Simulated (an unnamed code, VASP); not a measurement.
# One calculation of MgO2, two programs

```
Mg O
1.0
     1.54057    0.88945    3.49398
    -1.54057    0.88945    3.49398
     0.00000   -1.77890    3.49398
Mg O
1 2
Direct
  0.00000 0.00000 0.00000
  0.42879 0.42879 0.42879
  0.57121 0.57121 0.57121
```

Change from the starting cell: strain -0.040 along x and y, +0.000 along z, atoms carried along.

Alike in both runs: task single point; functional r2SCAN; k mesh 12 × 12 × 12; occupations gaussian, width 0.05 eV; no spin polarisation.

|  | VASP | unnamed code |
| --- | --- | --- |
| version | VASP 6.6.1 | unnamed code |
| potentials or method | VASP PAW PBE potentials, release 64 (Mg_sv, O) | scalar-relativistic, plane waves, PAW |
| plane-wave cutoff (eV) | 920 | 500 |
| valence electrons in the cell | 22 | 22 |

VASP gave:

| Quantity | Value |
| --- | --- |
| gap on the k mesh at the Fermi level (eV) | 2.79 |
| least direct gap on the mesh (eV) | 2.79 |
| pressure (GPa) | 5.0 |
| traceless stress, the component that is largest in VASP (GPa) | -7.79 |
| rms of the force components (eV/Å) | 0.292 |

**Question.** What did the unnamed code give for the same quantities?

**Answer.** gap on the k mesh at the Fermi level (eV): 2.81; least direct gap on the mesh (eV): 2.81; pressure (GPa): 4.1; traceless stress, the component that is largest in VASP (GPa): -8.94; rms of the force components (eV/Å): 0.373.

VASP's potentials were made for PBE, not for r2SCAN. Atom by atom the forces differ by 0.081 eV/Å (rms over components). The functional is the same, so the differences come from potentials, cutoffs and numerics.

How long it took:

|  | VASP | unnamed code |
| --- | --- | --- |
| wall time | not given | 17 s |
| run on | 1 core | 1 thread |
| processor | Intel Xeon Platinum 8259CL (Skylake/Cascade Lake) | Intel Xeon at 2.5 GHz (Skylake/Cascade Lake) |
| launch command | `mpirun -np 1 vasp_std > vasp.out` | `dft run input.yaml --threads 1 --pin off --max-ram 2560MiB --backend cpu --events-out ev --progress --plain --runs-dir out` |

Each run was timed once on a host shared with other jobs, which can slow it. A run may also have computed things that aren't shown. The unnamed code was a development build. These times show the scale of the cost.
